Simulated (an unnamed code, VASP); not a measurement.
# Li2O: VASP beside the unnamed code

Contents of INCAR:

```
SYSTEM = Li2O
  PREC = Accurate
  ENCUT = 750
  EDIFF = 1E-6
  ISMEAR = 0
  SIGMA = 0.05
  LREAL = .False.
  LASPH = .True.
  NELM = 120
  ALGO = Normal
  ISIF = 2
  LWAVE = .False.
  LCHARG = .True.
  GGA = PS
  LELF = .True.
  LVHAR = .True.
  NBANDS = 13
  GGA_COMPAT = .False.
```

KPOINTS

```
Automatic mesh
0
Gamma
  8 8 8
  0 0 0
```

The input POSCAR:

```
Li2O
1.0
    0.0000000000      2.3095000000      2.3095000000
    2.3095000000      0.0000000000      2.3095000000
    2.3095000000      2.3095000000      0.0000000000
Li O
2 1
Direct
    0.2500000000      0.2500000000      0.2500000000
    0.7500000000      0.7500000000      0.7500000000
    0.0568304828      0.0568304828     -0.0568304828
```

Input for the unnamed code:

```yaml
crystal:
  lattice:
    - [0.0, 2.3095, 2.3095]
    - [2.3095, 0.0, 2.3095]
    - [2.3095, 2.3095, 0.0]
  atoms:
    - { symbol: Li, position: [0.25, 0.25, 0.25] }
    - { symbol: Li, position: [0.75, 0.75, 0.75] }
    - { symbol: O, position: [0.0568304828, 0.0568304828, -0.0568304828] }
basis:
  ecutwfc: 420
kpoints:
  mp_grid: { grid: [8, 8, 8] }
hamiltonian:
  xc: pbesol
scf:
  occupations: { method: gaussian, width: 0.05 }
output:
  forces: true
  stress: true
  eigenvalues: true
```

Change from the starting cell: all O atoms moved +0.263 Å, as atom 3 along Cartesian [0 0 1].

Alike in both runs: task single point; functional PBEsol; k mesh 8 × 8 × 8; occupations gaussian, width 0.05 eV; no spin polarisation.

|  | VASP | unnamed code |
| --- | --- | --- |
| version | VASP 6.6.1 | unnamed code |
| potentials or method | VASP PAW PBE potentials, release 64 (Li_sv, O) | scalar-relativistic, plane waves, PAW |
| plane-wave cutoff (eV) | 750 | 420 |
| valence electrons in the cell | 12 | 12 |

|  | VASP | unnamed code | unnamed code less VASP |
| --- | --- | --- | --- |
| gap on the k mesh at the Fermi level (eV) | 4.65 | 4.66 | +0.010 |
| least direct gap on the mesh (eV) | 4.99 | 4.99 | 0.000 |
| pressure (GPa) | 1.5 | 1.4 | -0.12 |
| traceless stress, the component that is largest in VASP (GPa) | -2.01 | -1.86 | +0.146 |
| rms of the force components (eV/Å) | 0.525 | 0.506 | -0.0188 |

VASP's potentials were made for PBE, not for PBEsol. Atom by atom the forces differ by 0.019 eV/Å (rms over components). With one functional, cell and mesh, what is left measures potentials, basis and numerics.
